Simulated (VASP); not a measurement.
# Pt in VASP: further runs

Pt is run at these levels: r2SCAN; tasks: single point, relaxation of cell and atoms.

Everything below comes from runs of VASP 6.6.1. Logs are shortened: lines on timing, memory, paths and dates and some standing lists are left out, and cuts for length are marked.

## (1) The cell of the first run

The typed cell holds 1 atom: a = 2.784 Å, b = 2.784 Å, c = 2.784 Å, α = 120.01°, β = 120.01°, γ = 89.98°.

## (2) Single point, r2SCAN

File POSCAR:

```
Pt
1.0
   -1.3917416692      1.3917416692      1.9688226252
    1.3917416692     -1.3917416692      1.9688226252
    1.3917416692      1.3917416692     -1.9688226252
Pt
1
Direct
    0.0000000000      0.0000000000      0.0000000000
```

File INCAR.step1:

```
SYSTEM = Pt
PREC     = Accurate       ! precision mode
ENCUT    = 520            ! plane-wave cutoff, eV
ISMEAR   = 0              ! smearing method
SIGMA    = 0.1            ! smearing width, eV
LREAL    = .False.        ! projectors in reciprocal space
LASPH    = .True.         ! aspherical terms in the spheres
NELM     = 80             ! most SCF steps
NBANDS   = 11             ! bands
GGA      = PE             ! functional
ALGO     = Normal         ! electronic algorithm
EDIFF    = 1E-4           ! SCF threshold, eV
LWAVE    = .True.         ! write WAVECAR
LCHARG   = .False.        ! write CHGCAR
```

File INCAR.step2:

```
SYSTEM = Pt
PREC     = Accurate       ! precision mode
ENCUT    = 520            ! plane-wave cutoff, eV
EDIFF    = 1E-6           ! SCF threshold, eV
ISMEAR   = 0              ! smearing method
SIGMA    = 0.1            ! smearing width, eV
LREAL    = .False.        ! projectors in reciprocal space
LASPH    = .True.         ! aspherical terms in the spheres
NELM     = 80             ! most SCF steps
ALGO     = Normal         ! electronic algorithm
ISIF     = 2              ! what is computed and relaxed
LWAVE    = .False.        ! write WAVECAR
LCHARG   = .False.        ! write CHGCAR
METAGGA  = R2SCAN         ! meta-GGA
LMIXTAU  = .True.       
NBANDS   = 11             ! bands
ISTART   = 1
```

File KPOINTS:

```
Automatic mesh
0
Gamma
  8 8 8
  0 0 0
```

Potentials or basis: VASP PAW PBE potentials, release 64 (Pt).

The run is started by

```console
$ cat potpaw_PBE.64/Pt/POTCAR > POTCAR
$ cp INCAR.step1 INCAR
$ mpirun -np 1 vasp_std > vasp.out
$ cp INCAR.step2 INCAR
$ mpirun -np 1 vasp_std > vasp.out
```

OUTCAR:

```text
SYSTEM = Pt
   PREC = Accurate
   ENCUT = 520
   EDIFF = 1E-6
   ISMEAR = 0
   LREAL = .False.
   LASPH = .True.
   NELM = 80
   ISIF = 2
   METAGGA = R2SCAN
   ISTART = 1

 ion  position               nearest neighbor table
   1  0.000  0.000  0.000-

  LATTYP: Found a body centered tetragonal cell.
 ALAT       =     2.7834833384
 C/A-ratio  =     1.4146466034

  Lattice vectors:

 A1 = (  -1.3917416692,   1.3917416692,   1.9688226252)
 A2 = (   1.3917416692,  -1.3917416692,   1.9688226252)
 A3 = (   1.3917416692,   1.3917416692,  -1.9688226252)

Analysis of symmetry for initial positions (statically):
=====================================================================
 Subroutine PRICEL returns:
 Original cell was already a primitive cell.

 Routine SETGRP: Setting up the symmetry group for a
 body centered tetragonal supercell.

 Subroutine GETGRP returns: Found 16 space group operations
 (whereof 16 operations were pure point group operations)
 out of a pool of 16 trial point group operations.

The static configuration has the point symmetry D_4h.

Analysis of symmetry for dynamics (positions and initial velocities):
=====================================================================
 Subroutine PRICEL returns:
 Original cell was already a primitive cell.

 Routine SETGRP: Setting up the symmetry group for a
 body centered tetragonal supercell.

 Subroutine GETGRP returns: Found 16 space group operations
 (whereof 16 operations were pure point group operations)
 out of a pool of 16 trial point group operations.

The dynamic configuration has the point symmetry D_4h.

 Subroutine INISYM returns: Found 16 space group operations
 (whereof 16 operations are pure point group operations),
 and found     1 'primitive' translations

----------------------------------------------------------------------------------------

                                     Primitive cell

  volume of cell :      15.2540

  direct lattice vectors                    reciprocal lattice vectors
    -1.391741669  1.391741669  1.968822625     0.000000000  0.359262075  0.253958886
     1.391741669 -1.391741669  1.968822625     0.359262075  0.000000000  0.253958886
     1.391741669  1.391741669 -1.968822625     0.359262075  0.359262075  0.000000000

  length of vectors
     2.783909531  2.783909531  2.783909531     0.439959492  0.439959492  0.508073299

  position of ions in fractional coordinates (direct lattice)
     0.000000000  0.000000000  0.000000000

  ion indices of the primitive-cell ions
   primitive index   ion index
                 1           1

[... 77 lines left out ...]
   ISIF   =      2    stress and relaxation
   ISYM   =      2    0-nonsym 1-usesym 2-fastsym
   POTIM  = 0.5000    time-step for ionic-motion
   TEBEG  =    0.0;   TEEND  =   0.0 temperature during run
   PSTRESS=    0.0 pullay stress
   NELECT =      10.0000    total number of electrons
   NUPDOWN=      -1.0000    fix difference up-down
   EMIN   =  10.00;   EMAX   =-10.00  energy-range for DOS
   EFERMI =   0.00;   METHOD = LEGACY
   ISMEAR =     0;   SIGMA  =   0.10  broadening in eV -4-tet -1-fermi 0-gaus
   EFERMI_NEDOS =   21; number of points for ismear=-14 and -15
   IALGO  =     38    algorithm
   IMIX   =      4    mixing-type and parameters
     AMIX     =   0.40;   BMIX     =  1.00
     AMIX_MAG =   1.60;   BMIX_MAG =  1.00
  volume/ion in A,a.u.               =      15.25       102.94
  Fermi-wavevector in a.u.,A,eV,Ry     =   1.422155  2.687483 27.518115  2.022524
  Thomas-Fermi vector in A             =   2.542889
   LORBIT       =      0    0 simple, 1 ext, 2 COOP (PROOUT), +10 PAW based schemes
   METAGGA = R2SCAN    functional components
   LHFCALC =     F    Hartree Fock is set to
   AEXX    =    0.0000 exact exchange contribution
   IVDW    =     0    specifies the selected vdW correction
   LEPSILON=     F    determine dielectric tensor
   LRPA    =     F    only Hartree local field effects (RPA)
 non-spin polarized calculation
 Gauss-broadening in eV      SIGMA  =   0.10
  energy-cutoff  :      520.00
  volume of cell :       15.25
 maximum number of plane-waves:       428
 NGX is ok and might be reduce to    24

 number of electron      10.0000000 magnetization

 Free energy of the ion-electron system (eV)
  ---------------------------------------------------
  ext. energy  EPLUGINS =         0.00000000
  ---------------------------------------------------
  free energy    TOTEN  =       -51.48437301 eV

  energy without entropy =      -51.47577052  energy(sigma->0) =      -51.48007176

 E-fermi :  10.7150     XC(G=0): -14.5732

 val. band max:       10.6945626731   @ k =   0.5000   0.5000   0.5000
 cond. band min:      10.7167723186   @ k =   0.2500   0.1250   0.0000
 fundamental gap:      0.0222096455
 Fermi energy:        10.7150314102

 k-point     1 :       0.0000    0.0000    0.0000
  band No.  band energies     occupation
      1       0.4220      2.00000
      2       6.9146      2.00000
      3       6.9182      2.00000
      4       6.9182      2.00000
      5       9.0352      2.00000
      6       9.0394      2.00000
      7      26.3153      0.00000
      8      31.4129      0.00000
      9      31.4208      0.00000
     10      31.4208      0.00000
     11      37.2671      0.00000
[... 309 lines left out ...]
 k-point    24 :       0.3750    0.1250    0.1250
  band No.  band energies     occupation
      1       4.6295      2.00000
      2       5.8788      2.00000
      3       7.3046      2.00000
      4       8.0030      2.00000
      5      10.5588      1.97287
      6      15.4432      0.00000
      7      16.5447      0.00000
      8      26.1129      0.00000
      9      26.6425      0.00000
     10      30.9084      0.00000
     11      38.0836      0.00000

 [... further k-points ...]
[... 5 lines left out ...]
  --------------------------------------------------------------------------------------
  -------------------------------------------------------------------------------------
  Total        0.0643013      0.0643013      0.0598773      0.0000000     -0.0000000      0.0000000
  in kB        6.7537734      6.7537734      6.2891023      0.0000000     -0.0000000      0.0000000
  external PRESSURE =       6.5988831 kB  Pullay stress =       0.0000000 kB

 VOLUME and BASIS-vectors are now :
 -----------------------------------------------------------------------------
  energy-cutoff  :      520.00
  volume of cell :       15.25
      direct lattice vectors                 reciprocal lattice vectors
    -1.391741669  1.391741669  1.968822625     0.000000000  0.359262075  0.253958886
     1.391741669 -1.391741669  1.968822625     0.359262075  0.000000000  0.253958886
     1.391741669  1.391741669 -1.968822625     0.359262075  0.359262075  0.000000000

 POSITION                                       TOTAL-FORCE (eV/Angst)
 -----------------------------------------------------------------------------------
      0.00000      0.00000      0.00000         0.000000     -0.000000      0.000000
 -----------------------------------------------------------------------------------
    total drift:                               -0.000000      0.000000     -0.000000

  FREE ENERGIE OF THE ION-ELECTRON SYSTEM (eV)
  ---------------------------------------------------
  free  energy   TOTEN  =       -51.4843730063 eV

  energy  without entropy=      -51.4757705231  energy(sigma->0) =      -51.48007176
```

OUTCAR.step1:

```text
SYSTEM = Pt
   PREC = Accurate
   ENCUT = 520
   ISMEAR = 0
   LREAL = .False.
   LASPH = .True.
   NELM = 80
[... 554 lines left out ...]
 -----------------------------------------------------------------------------------
      0.00000      0.00000      0.00000        -0.000000      0.000000      0.000000
 -----------------------------------------------------------------------------------
    total drift:                               -0.000000      0.000000     -0.000000

  FREE ENERGIE OF THE ION-ELECTRON SYSTEM (eV)
  ---------------------------------------------------
  free  energy   TOTEN  =        -6.0810917374 eV

  energy  without entropy=       -6.0719871019  energy(sigma->0) =       -6.07653942
```

Wall time 14 s (1 thread of Intel Xeon 6975P-C (Granite Rapids), shared host); peak memory 0.15 GiB.

What came out:

* Free energy: -51.4844 eV
* Pressure: 0.7 GPa
* Band gap on the k mesh: zero (bands 5 and 6 overlap by 2.33 eV)

Caveat: the PAW data sets were made with another functional, which shifts forces and pressure a little; spin-orbit coupling is left out, which moves the levels of the heavy elements.

## (3) Relaxation of cell and atoms, r2SCAN

This run uses another cell than the first one, of 16.45 Å³/atom.

File POSCAR:

```
Pt
1.0
   -1.3931646063      1.3931646063      2.1194967117
    1.3931646063     -1.3931646063      2.1194967117
    1.3931646063      1.3931646063     -2.1194967117
Pt
1
Direct
    0.0000000000      0.0000000000      0.0000000000
```

File INCAR.step1:

```
ALGO = Normal
EDIFF = 1E-4
ENCUT = 600
GGA = PE
ISMEAR = 0
LASPH = True
LCHARG = False
LREAL = False
LWAVE = True
NELM = 60
PREC = Accurate
SIGMA = 0.1
```

File INCAR.step2:

```
ALGO = Normal
EDIFF = 1E-6
EDIFFG = -0.04
ENCUT = 600
IBRION = 2
ISIF = 3
ISMEAR = 0
ISTART = 1
LASPH = True
LCHARG = False
LMIXTAU = True
LREAL = False
LWAVE = False
METAGGA = R2SCAN
NELM = 60
NSW = 90
PREC = Accurate
SIGMA = 0.1
```

File KPOINTS:

```
k-points
0
Gamma
  8 8 8
```

Potentials or basis: VASP PAW PBE potentials, release 64 (Pt).

The run is started by

```console
$ cat potpaw_PBE.64/Pt/POTCAR > POTCAR
$ cp INCAR.step1 INCAR
$ mpirun -np 1 vasp_std > vasp.out
$ cp INCAR.step2 INCAR
$ mpirun -np 1 vasp_std > vasp.out
```

Wall time 90 s (1 thread of Intel Xeon 6975P-C (Granite Rapids), shared host); peak memory 0.17 GiB.

The run converged. Its results:

```
Free energy                           : -51.4836 eV
Relaxed volume                        : 15.29 Å³/atom
Relaxed cell                          : a = 2.786 Å, b = 2.786 Å, c = 2.786 Å, α = 120.02°, β = 120.02°, γ = 89.97°
Space group after relaxing (to 0.1 Å) : Fm-3m (No. 225)
Energy gained by relaxing             : 83.9 meV/atom
Ionic steps                           : 10
Pressure after relaxing               : 0.0 GPa
Band gap on the k mesh                : zero (bands 5 and 6 overlap by 2.32 eV)
```

Step by step:
| step | energy change (eV) | largest force (eV/Å) | pressure (GPa) | volume (Å³) |
| --- | --- | --- | --- | --- |
| 1 | 0.0000 | 0.0000 | -15.06 | 16.45 |
| 2 | 0.3293 | 0.0000 | 68.38 | 13.03 |
| 3 | -0.0650 | 0.0000 | 0.10 | 15.33 |
| 4 | -0.0653 | 0.0000 | 0.84 | 15.29 |
| 5 | -0.0653 | 0.0000 | 1.30 | 15.26 |
| 6 | -0.0825 | 0.0000 | 1.32 | 15.22 |
| 7 | -0.0835 | 0.0000 | 1.55 | 15.21 |
| 8 | -0.0835 | 0.0000 | 1.57 | 15.21 |
| 9 | -0.0813 | 0.0000 | -3.77 | 15.51 |
| 10 | -0.0839 | 0.0000 | 0.00 | 15.29 |

Final structure:
```cif
data_structure
_symmetry_space_group_name_H-M 'P 1'
_symmetry_Int_Tables_number 1
_cell_length_a 2.7863
_cell_length_b 2.7863
_cell_length_c 2.7863
_cell_angle_alpha 120.017
_cell_angle_beta 120.017
_cell_angle_gamma 89.971
_cell_volume 15.29
loop_
_atom_site_label
_atom_site_type_symbol
_atom_site_fract_x
_atom_site_fract_y
_atom_site_fract_z
_atom_site_occupancy
Pt1 Pt 0.00000 0.00000 0.00000 1
```

Levels at points of the mesh, in eV from the Fermi level:
```tsv
k point	band 3	band 4	band 5	band 6	band 7	band 8
(0.00, 0.00, 0.00)	-3.78	-3.78	-1.67	-1.67	15.61	20.69
(0.50, 0.00, 0.00)	-3.87	-0.17	0.06	0.06	6.10	15.25
(0.50, 0.50, 0.00)	-0.02	0.54	0.55	2.05	9.26	12.05
(0.50, 0.50, 0.50)	-0.02	0.55	0.55	2.04	9.24	12.06
```

Caveat: the PAW data sets were made with another functional, which shifts forces and pressure a little; spin-orbit coupling is left out, which moves the levels of the heavy elements.

The gap in the log of VASP goes by the Fermi energy; the results here count the filled bands.